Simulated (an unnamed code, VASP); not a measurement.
# TiO2: VASP beside the unnamed code

The input POSCAR:

```
TiO2
1.0
    3.7777089788      0.0000000000      0.0000000000
    0.0000000000      3.7777089788      0.0000000000
    0.0000000000      0.0000000000      9.5840256423
Ti O
4 8
Direct
    0.0000000000      0.5000000000      0.7500000000
    0.5000000000      0.5000000000      0.0000000000
    0.5000000000      0.0000000000      0.2500000000
    0.0000000000      0.0000000000      0.5000000000
    0.0000000000      0.5000000000      0.9572470736
    0.5000000000      0.5000000000      0.7927529264
    0.5000000000      0.0000000000      0.0427529264
    0.0000000000      0.0000000000      0.7072470736
    0.5000000000      0.0000000000      0.4572470736
    0.0000000000      0.0000000000      0.2927529264
    0.0000000000      0.5000000000      0.5427529264
    0.5000000000      0.5000000000      0.2072470736
```

File INCAR.step1:

```
  ALGO = Normal
  EDIFF = 1E-4
  ENCUT = 520
  GGA = PE
  ISMEAR = 0
  LASPH = True
  LCHARG = False
  LREAL = False
  LWAVE = True
  NBANDS = 60
  NELM = 100
  PREC = Accurate
  SIGMA = 0.02
```

Contents of INCAR.step2:

```
  ALGO = Normal
  EDIFF = 1E-6
  ENCUT = 520
  ISIF = 2
  ISMEAR = 0
  ISTART = 1
  LASPH = True
  LCHARG = False
  LMIXTAU = True
  LREAL = False
  LWAVE = False
  METAGGA = R2SCAN
  NBANDS = 60
  NELM = 100
  PREC = Accurate
  SIGMA = 0.02
```

File KPOINTS:

```
k-points
0
Gamma
  6 6 4
```

Input for the unnamed code:

```yaml
crystal:
  lattice:
    - [3.7777089757, 0.0, 0.0]
    - [0.0, 3.7777089757, 0.0]
    - [0.0, 0.0, 9.5840256616]
  atoms:
    - { symbol: Ti, position: [0.0, 0.5, 0.75] }
    - { symbol: Ti, position: [0.5, 0.5, 0.0] }
    - { symbol: Ti, position: [0.5, 0.0, 0.25] }
    - { symbol: Ti, position: [0.0, 0.0, 0.5] }
    - { symbol: O, position: [0.0, 0.5, 0.9572470713] }
    - { symbol: O, position: [0.5, 0.5, 0.7927529287] }
    - { symbol: O, position: [0.5, 0.0, 0.0427529287] }
    - { symbol: O, position: [0.0, 0.0, 0.7072470713] }
    - { symbol: O, position: [0.5, 0.0, 0.4572470713] }
    - { symbol: O, position: [0.0, 0.0, 0.2927529287] }
    - { symbol: O, position: [0.0, 0.5, 0.5427529287] }
    - { symbol: O, position: [0.5, 0.5, 0.2072470713] }
basis:
  ecutwfc: 500
kpoints:
  mp_grid: { grid: [6, 6, 4] }
  band_path: { path: [VBM, CBM], npoints: 2 }
hamiltonian:
  xc: r2scan
scf:
  occupations: { method: gaussian, width: 0.02 }
output:
  forces: true
  stress: true
  eigenvalues: true
checkpoint:
  read: start.run
  write: ck
  compress: false
  write_wavefunctions: false
  write_every: 100000
```

Alike in both runs: task single point; functional r2SCAN; k mesh 6 × 6 × 4; occupations gaussian, width 0.02 eV; no spin polarisation.

|  | VASP | unnamed code |
| --- | --- | --- |
| version | VASP 6.6.1 | unnamed code |
| potentials or method | VASP PAW PBE potentials, release 64 (Ti_sv, O) | scalar-relativistic, plane waves, PAW |
| plane-wave cutoff (eV) | 520 | 500 |
| valence electrons in the cell | 96 | 96 |

The unnamed code gave:

```
gap on the k mesh at the Fermi level (eV)                     : 2.58
least direct gap on the mesh (eV)                             : 2.65
pressure (GPa)                                                : 0.0
traceless stress, the component that is largest in VASP (GPa) : 0.02
rms of the force components (eV/Å)                            : 0.001
```

Task: Which values does VASP return?

Result: gap on the k mesh at the Fermi level (eV): 2.60; least direct gap on the mesh (eV): 2.68; pressure (GPa): 1.2; traceless stress, the component that is largest in VASP (GPa): -0.14; rms of the force components (eV/Å): 0.017.

VASP's potentials were made for PBE, not for r2SCAN. Atom by atom the forces differ by 0.015 eV/Å (rms over components).

Time and hardware:

|  | VASP | unnamed code |
| --- | --- | --- |
| wall time | not given | 88 s |
| run on | 1 core | 1 thread |
| processor | Intel Xeon 6975P-C (Granite Rapids) | AMD EPYC 7R43 (Zen 3) |
| launch command | `mpirun -np 1 vasp_std > vasp.out` | `dft run input.yaml --threads 1 --pin off --max-ram 2560MiB --backend cpu --events-out ev --progress --plain --runs-dir out` |

Each run was timed once on a shared host, so it is rough. A time includes anything else that the run computed. The unnamed code was a development build.
